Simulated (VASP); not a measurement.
Crystal: Pt.

```
Pt
1.0
     1.96090    1.96090    0.00000
    -1.96090    1.96090    0.00000
     0.00000    1.96090    1.96090
Pt
1
Direct
  0.00000 0.00000 0.00000
```

```yaml
Program: VASP 6.6.1
Task: relaxation of cell and atoms
Functional: r2SCAN
Potentials_or_basis: VASP PAW PBE potentials, release 64 (Pt)
Cutoff: 550 eV
k_mesh: 14 × 14 × 14
Occupations: fermi-dirac, width 0.08 eV
Spin: no spin polarisation
```

At the start: pressure 4.8 GPa; volume 15.08 Å³/atom.

Problem. How do energy, volume and symmetry change on relaxing?

Solution. Over 14 steps the energy falls by 3.7 meV/atom and the volume is 15.33 Å³/atom (+1.7 %); space group Fm-3m (No. 225, to 0.1 Å) before and after.

The path:
```tsv
step	energy change (eV)	largest force (eV/Å)	pressure (GPa)	volume (Å³)
1	0.0000	0.0000	4.80	15.08
2	0.0246	0.0000	-11.41	16.09
3	-0.0037	0.0000	-0.06	15.34
4	-0.0037	0.0000	0.03	15.33
5	-0.0037	0.0000	0.03	15.33
6	-0.0037	0.0000	0.03	15.33
7	-0.0037	0.0000	0.03	15.33
8	-0.0037	0.0000	0.03	15.33
9	-0.0037	0.0000	0.03	15.33
10	-0.0037	0.0000	0.03	15.33
11	-0.0037	0.0000	0.03	15.33
12	-0.0037	0.0000	0.03	15.33
13	-0.0037	0.0000	0.02	15.33
14	-0.0037	0.0000	0.02	15.33
```

Final structure:
```
CELL_PARAMETERS angstrom
1.97186 1.97186 0.00000
-1.97186 1.97186 0.00000
0.00000 1.97186 1.97186
ATOMIC_POSITIONS crystal
Pt 0.00000 0.00000 0.00000
```

Caveat: the PAW data sets were made with another functional, which shifts forces and pressure a little.

Timing: the r2SCAN cell relaxation behind this took 5.6 min (wall time) on one MPI rank of Intel Xeon 8481C. Command: `mpirun -np 1 vasp_std > vasp.out`. The host was shared with other jobs, which can slow a run.
